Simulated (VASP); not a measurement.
Wanted: the native input for a VASP 6.6.1 run.

```
Task                   : relaxation of cell and atoms
Functional             : PBEsol
Potentials or basis    : VASP PAW PBE potentials, release 64 (Pb_d, S)
Cutoff                 : 600 eV
k mesh                 : 12 × 12 × 1
Occupations            : fermi-dirac, width 0.02 eV
Spin                   : no spin polarisation
Dipole correction      : yes
Further INCAR settings : ALGO = Normal; EDIFF = 1e-07; IBRION = 2; EDIFFG = -0.005; NSW = 80; ISIF = 3
```

The structure of PbS2 lies in POSCAR:

```
PbS2
1.0
    3.7659415517      0.0000000000      0.0000000000
   -1.8829707758      3.2614010529      0.0000000000
    0.0000000000      0.0000000000     30.4008299968
Pb S
1 2
Direct
    0.3333333333      0.6666666667      0.2960445488
    0.6666666667      0.3333333333      0.3513193663
    0.6666666667      0.3333333333      0.2407697313
```

These files were run (other wordings do the same):

INCAR

```
PREC = Accurate
ENCUT = 600
EDIFF = 1E-7
ISMEAR = -1
SIGMA = 0.02
LREAL = F
LASPH = T
NELM = 80
ALGO = Normal
ISIF = 3
LWAVE = F
LCHARG = F
LDIPOL = T
IDIPOL = 3
DIPOL = 0.5 0.5 0.296
GGA = PS
IBRION = 2
NSW = 80
EDIFFG = -0.005
```

KPOINTS

```
Automatic mesh
0
Gamma
  12 12 1
```

Potentials or basis: VASP PAW PBE potentials, release 64 (Pb_d, S).

Command:

```console
$ cat potpaw_PBE.64/Pb_d/POTCAR potpaw_PBE.64/S/POTCAR > POTCAR
$ mpirun -np 1 vasp_std > vasp.out
```

Results of the run:

```json
{"Relaxed cell": "a = 3.699 Å, b = 3.699 Å, c = 30.201 Å, α = 90.00°, β = 90.00°, γ = 120.00°", "Space group after relaxing (to 0.1 Å)": "P-6m2 (No. 187)", "Energy gained by relaxing": "9.6 meV/atom", "Ionic steps": "5", "Band gap on the k mesh": "0.12 eV (least direct gap 0.35 eV)"}
```

Caveat: the relaxation moved the vacuum too, so the length across it says nothing of the material; spin-orbit coupling is left out, which moves the levels of the heavy elements.

Run time: 44 min on 1 thread of Intel Xeon 8259CL, with other jobs on the host, peak memory 0.65 GiB.
